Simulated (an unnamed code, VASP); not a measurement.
## Two plane-wave programs on Sb2Se3

```
Sb Se
1.0
     2.71238   -4.18199    0.00000
     2.71238    4.18199    0.00000
     0.00000    0.00000    7.73982
Sb Se
2 3
Direct
  0.00000 0.00000 0.25036
  0.00000 0.00000 0.74964
  0.85742 0.14258 0.50000
  0.14258 0.85742 0.50000
  0.50000 0.50000 0.50000
```

Alike in both runs: task relaxation of cell and atoms; functional PBE; k mesh 3 × 3 × 2; occupations gaussian, width 0.15 eV; no spin polarisation.

|  | VASP | unnamed code |
| --- | --- | --- |
| version | VASP 6.6.1 | unnamed code |
| potentials or method | VASP PAW PBE potentials, release 64 (Sb, Se), cutoff 500 eV | scalar-relativistic, plane waves, PAW |
| valence electrons in the cell | 28 | 78 |

VASP gave:

* gap on the k mesh at the Fermi level, each at its own relaxed structure (eV): none
* relaxed volume (Å³/atom): 42.89
* relaxed cell length with the largest relative difference (Å): 7.287

Which values does the unnamed code return?

gap on the k mesh at the Fermi level, each at its own relaxed structure (eV): none; relaxed volume (Å³/atom): 43.85; relaxed cell length with the largest relative difference (Å): 7.513.

A gap of «none» marks a metal or a gap that the smearing closes. VASP's potentials hold 28 valence electrons a cell and the unnamed code's 78, so a difference there can come from the potentials and not from the codes.

The k mesh is coarse, so the values compare programs but aren't converged. Spin-orbit coupling is off throughout. Noted on VASP's run: the volume moved by over 15 %.

Run times:

|  | VASP | unnamed code |
| --- | --- | --- |
| wall time | not given | 36 s |
| run on | 1 core | 1 thread |
| processor | Intel Xeon 6975P-C (Granite Rapids) | Intel Xeon 6975P-C (Granite Rapids) |
| launch command | `mpirun -np 1 vasp_std > vasp.out` | `dft run input.yaml --threads 1 --pin off --max-ram 2560MiB --backend cpu --events-out ev --progress --plain --runs-dir out` |

Each time is that of a single run on a shared host, so it is rough. The unnamed code's time covers its whole relaxation, of 13 steps. The unnamed code was a development build.
